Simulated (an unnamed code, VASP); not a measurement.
ZrSi2: VASP beside the unnamed code

```xyz
3
Lattice="-2.6614 2.6614 2.2992 2.6614 -2.6614 2.2992 2.6614 2.6614 -2.2992" Properties=species:S:1:pos:R:3 pbc="T T T"
Zr    0.0000    0.0000    0.0000
Si    0.0000    2.6614    0.0000
Si    2.6614    0.0000    0.0000
```

Alike in both runs: task single point; functional PBE; k mesh 6 × 6 × 6; occupations gaussian, width 0.1 eV; collinear spin.

|  | VASP | unnamed code |
| --- | --- | --- |
| version | VASP 6.6.1 | unnamed code |
| potentials or method | VASP PAW PBE potentials, release 64 (Zr_sv, Si) | scalar-relativistic, plane waves, PAW |
| plane-wave cutoff (eV) | 520 | 420 |
| valence electrons in the cell | 20 | 20 |

|  | VASP | unnamed code | unnamed code less VASP |
| --- | --- | --- | --- |
| gap on the k mesh at the Fermi level (eV) | none | none | - |
| pressure (GPa) | 0.0 | 0.0 | +0.02 |
| net moment per atom (μB) | 0.00 | 0.00 | 0.000 |

A gap of «none» marks a metal or a gap that the smearing closes. The unnamed code's warnings: seeded moment not kept.

How long it took:

- unnamed code: 4.2 s of wall time on 1 thread of an Intel Xeon 6975P-C (Granite Rapids), started by `dft run input.yaml --threads 1 --pin off --max-ram 2560MiB --backend cpu --events-out ev --progress --plain --runs-dir out`.

Each run was timed once on a host shared with other jobs, which can slow it. A time includes anything else that the run computed. The unnamed code was a development build. These times show the scale of the cost.
